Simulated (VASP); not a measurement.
Set up this calculation in VASP 6.6.1, as the native input.

| Quantity | Value |
| --- | --- |
| Task | single point |
| Functional | LDA |
| Potentials or basis | VASP PAW LDA potentials, release 64 (Sr_sv, Pb_d) |
| Cutoff | 500 eV |
| k mesh | 2 × 2 × 2 |
| Occupations | fermi-dirac, width 0.01 eV |
| Spin | no spin polarisation |
| Dipole correction | no |
| Further INCAR settings | ALGO = Normal; EDIFF = 1e-06; NBANDS = 30 |

The structure of Sr3Pb lies in POSCAR:

```
Sr3Pb
1.0
    5.4109010000      0.0000000000      0.0000000000
    0.0000000000      5.4109010000      0.0000000000
    0.0000000000      0.0000000000      5.4109010000
Sr Pb
3 1
Direct
    0.5000156564      0.0004060107      0.5000365067
   -0.0005228488      0.5009966993      0.5010377378
    0.4994265100      0.4990729371     -0.0008335219
    0.0004569951     -0.0002011399     -0.0001017959
```

The input as run:

INCAR

```
PREC     = Accurate       # precision mode
ENCUT    = 500            # plane-wave cutoff, eV
EDIFF    = 1E-6           # SCF threshold, eV
ISMEAR   = -1             # smearing method
SIGMA    = 0.01           # smearing width, eV
LREAL    = F              # projectors in reciprocal space
LASPH    = T              # aspherical terms in the spheres
NELM     = 120            # most SCF steps
ALGO     = Normal         # electronic algorithm
ISIF     = 2              # what is computed and relaxed
LWAVE    = F              # write WAVECAR
LCHARG   = F              # write CHGCAR
NBANDS   = 30             # bands
GGA_COMPAT= F
```

KPOINTS

```
regular mesh
0
Gamma
  2 2 2
```

Potentials or basis: VASP PAW LDA potentials, release 64 (Sr_sv, Pb_d).

Launch:

```sh
$ cat potpaw_LDA.64/Sr_sv/POTCAR potpaw_LDA.64/Pb_d/POTCAR > POTCAR
$ mpirun -np 1 vasp_std > vasp.out
```

It gave:

* Pressure: -1.8 GPa
* Largest force: 0.032 eV/Å
* Band gap on the k mesh: zero (bands 22 and 23 overlap by 0.55 eV)

Caveat: the k points lie up to 0.58 Å⁻¹ apart, too coarse for converged energies and pressures of a metal; spin-orbit coupling is left out, which moves the levels of the heavy elements.

It took 35 s on 1 thread of Intel Xeon 8481C, with other jobs on the host, peak memory 0.21 GiB.
